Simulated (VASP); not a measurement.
AlCo: single point with PBE

Crystal: AlCo.

```
Al Co
1.0
     0.00000    2.85172    0.00000
     0.00000    0.00000    2.85191
     5.70344    0.00000    0.00000
Al Co
2 2
Cartesian
  1.4259 1.4259 1.4260
  4.2776 1.4259 1.4260
  0.0000 0.0000 0.0000
  2.8517 0.0000 0.0000
```

- Program: VASP 6.6.1
- Task: single point
- Functional: PBE
- Potentials or basis: VASP PAW PBE potentials, release 64 (Al, Co)
- Cutoff: 520 eV
- k mesh: 8 × 8 × 4
- Occupations: gaussian, width 0.2 eV
- Spin: no spin polarisation

```yaml
Pressure: 0.2 GPa
Band_gap_on_the_k_mesh: zero (bands 12 and 13 overlap by 0.51 eV)
```

Levels at points of the mesh, in eV from the Fermi level:
```csv
k point,band 9,band 10,band 11,band 12,band 13,band 14,band 15,band 16
"(0.00, 0.00, 0.00)",-0.82,-0.82,-0.82,-0.71,0.20,5.97,5.98,5.98
"(0.50, 0.00, 0.00)",-1.69,-1.48,-1.48,-0.71,-0.22,0.20,2.44,3.46
"(0.00, 0.50, 0.00)",-1.69,-1.48,-1.48,-0.71,-0.22,0.20,2.44,3.46
"(0.50, 0.50, 0.00)",-1.48,-0.22,-0.18,-0.18,2.41,2.41,2.41,2.44
"(0.00, 0.00, 0.50)",-1.29,-1.29,-0.76,-0.76,1.53,1.53,7.48,7.48
"(0.50, 0.00, 0.50)",-1.59,-1.59,-1.12,-1.12,0.14,0.14,5.49,5.49
"(0.00, 0.50, 0.50)",-1.59,-1.59,-1.12,-1.12,0.14,0.14,5.48,5.48
"(0.50, 0.50, 0.50)",-0.20,-0.20,0.20,0.20,0.20,0.20,2.47,2.47
```

Run time: 49 s on 1 thread of Intel(R) Xeon(R) Platinum 8375C CPU @ 2.90GHz (Ice Lake), on a shared host, peak memory 0.2 GiB.

Caveat: the run has no spin polarisation. Spin polarisation is off, so any magnetic state and its effect on volume and gap are missing.
